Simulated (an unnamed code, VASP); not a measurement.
# Two plane-wave programs on Ca2C

```
C Ca
1.0
     0.08343    3.21201    3.21201
     3.21201    0.08343    3.21201
     3.21201    3.21201    0.08343
C Ca
1 2
Cartesian
  0.0000 0.0000 0.0000
  1.6299 1.6299 1.6299
  4.8775 4.8775 4.8775
```

Change from the starting cell: shear_111 strain +4.0%.

Alike in both runs: task single point; functional r2SCAN; k mesh 8 × 8 × 8; no spin polarisation.

```csv
,VASP,unnamed code
version,VASP 6.6.1,unnamed code
potentials or method,"VASP PAW PBE potentials, release 64 (C, Ca_sv)","plane waves, PAW"
plane-wave cutoff (eV),520,500
occupations,"gaussian, width 0.01 eV",fixed
valence electrons in the cell,24,24
```

The unnamed code gave:

```
gap on the k mesh at the Fermi level (eV)                     : 0.42
pressure (GPa)                                                : -2.0
traceless stress, the component that is largest in VASP (GPa) : -0.32
```

**Question.** Estimate VASP's values.

**Answer.** gap on the k mesh at the Fermi level (eV): 0.41; pressure (GPa): -1.7; traceless stress, the component that is largest in VASP (GPa): -0.34.

VASP's potentials were made for PBE, not for r2SCAN.

Cost of the runs:

- unnamed code: 7.5 s of wall time on 2 threads of an Arm Neoverse V1, started by `dft run input.yaml --threads 2 --pin off --max-ram 2211MiB --backend cpu --events-out ev --progress --plain --runs-dir out`.

Each run was timed once on a shared host, so it is rough. A time includes anything else that the run computed. The unnamed code was a development build. These times show the scale of the cost.
